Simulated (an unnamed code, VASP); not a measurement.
**Two plane-wave programs on YMnI5**

INCAR

```
ALGO     = Normal         # electronic algorithm
EDIFF    = 1E-7           # SCF threshold, eV
EDIFFG   = -0.01          # ionic threshold
ENCUT    = 600            # plane-wave cutoff, eV
GGA      = PE             # functional
IBRION   = 2              # ionic algorithm
ISIF     = 3              # what is computed and relaxed
ISMEAR   = 0              # smearing method
ISPIN    = 2              # spin polarisation
KPAR     = 4            
LASPH    = T              # aspherical terms in the spheres
LCHARG   = F              # write CHGCAR
LMAXMIX  = 4              # l up to which the mixer works
LORBIT   = 11             # projections on sites
LREAL    = F              # projectors in reciprocal space
LWAVE    = F              # write WAVECAR
MAGMOM   = 0 4.98 0 0 0 0 0 # initial moments
NELM     = 150            # most SCF steps
NSW      = 100            # ionic steps
PREC     = Accurate       # precision mode
SIGMA    = 0.1            # smearing width, eV
```

Contents of KPOINTS:

```
k-points
0
Gamma
  8 8 4
```

POSCAR

```
YMnI5
1.0
    5.1630367212      0.0000000000      0.0000000000
    0.0000000000      5.1630367212      0.0000000000
    0.0000000000      0.0000000000      8.8958728581
Y Mn I
1 1 5
Direct
    0.0000000000      0.0000000000      0.0000000000
    0.0000000000      0.0000000000      0.5000000000
    0.0000000000      0.5000000000      0.2930650065
    0.0000000000      0.5000000000      0.7069349935
    0.5000000000      0.0000000000      0.7069349935
    0.5000000000      0.0000000000      0.2930650065
    0.5000000000      0.5000000000      0.0000000000
```

Input for the unnamed code:

```yaml
crystal:
  lattice:
    - [5.1630367212, 0.0, 0.0]
    - [0.0, 5.1630367212, 0.0]
    - [0.0, 0.0, 8.8958728581]
  atoms:
    - { symbol: "Y", position: [0.0, 0.0, 0.0] }
    - { symbol: Mn, position: [0.0, 0.0, 0.5], spin: 4.98 }
    - { symbol: I, position: [0.0, 0.5, 0.2930650065] }
    - { symbol: I, position: [0.0, 0.5, 0.7069349935] }
    - { symbol: I, position: [0.5, 0.0, 0.7069349935] }
    - { symbol: I, position: [0.5, 0.0, 0.2930650065] }
    - { symbol: I, position: [0.5, 0.5, 0.0] }
basis:
  ecutwfc: 420
kpoints:
  mp_grid: { grid: [8, 8, 4] }
hamiltonian:
  xc: pbe
scf:
  occupations: { method: gaussian, width: 0.1 }
output:
  forces: true
  stress: true
  eigenvalues: true
  populations: true
  write_density: true
  write_potential: true
  elf: true
  volumetric_format: npy
magnetization:
  spin_polarized: true
relax:
  adjacent_minimum: "off"
  f_tol: 0.01
  max_steps: 80
  cell: { stress_tol: 0.05 }
```

Change from the starting cell: species swapped into the YbIn5Co type (P4/mmm, No. 123).

Alike in both runs: task relaxation of cell and atoms; functional PBE; k mesh 8 × 8 × 4; occupations gaussian, width 0.1 eV; collinear spin.

```csv
,VASP,unnamed code
version,VASP 6.6.1,unnamed code
potentials or method,"VASP PAW PBE potentials, release 64 (Y_sv, Mn_pv, I)","scalar-relativistic, plane waves, PAW"
plane-wave cutoff (eV),600,420
valence electrons in the cell,59,111
```

```tsv
	VASP	unnamed code	unnamed code less VASP
gap on the k mesh at the Fermi level, each at its own relaxed structure (eV)	none	none	-
net moment per atom (μB)	0.72	0.72	0.000
size of the moment on the site where the two differ most (μB)	4.36	4.52	+0.167
relaxed volume (Å³/atom)	33.77	33.77	-0.001
relaxed length of the cell vector where the two differ most in proportion (Å)	8.825	8.830	+0.0046
```

Site moments also hang on the region over which each program counts them. A gap of «none» marks a metal or a gap that the smearing closes. VASP's potentials hold 59 valence electrons a cell and the unnamed code's 111, so a difference there can come from the potentials and not from the codes.

Spin-orbit coupling is off throughout.

Time and hardware:

- unnamed code: 8.5 min of wall time on 1 thread of an Arm Neoverse V2, started by `dft run input.yaml --threads 1 --pin off --max-ram 2560MiB --backend cpu --events-out ev --progress --plain --runs-dir out`.

Each run was timed once on a host shared with other jobs, which can slow it. The unnamed code's time covers its whole relaxation, of 4 steps. The unnamed code was a development build. These times show the scale of the cost.
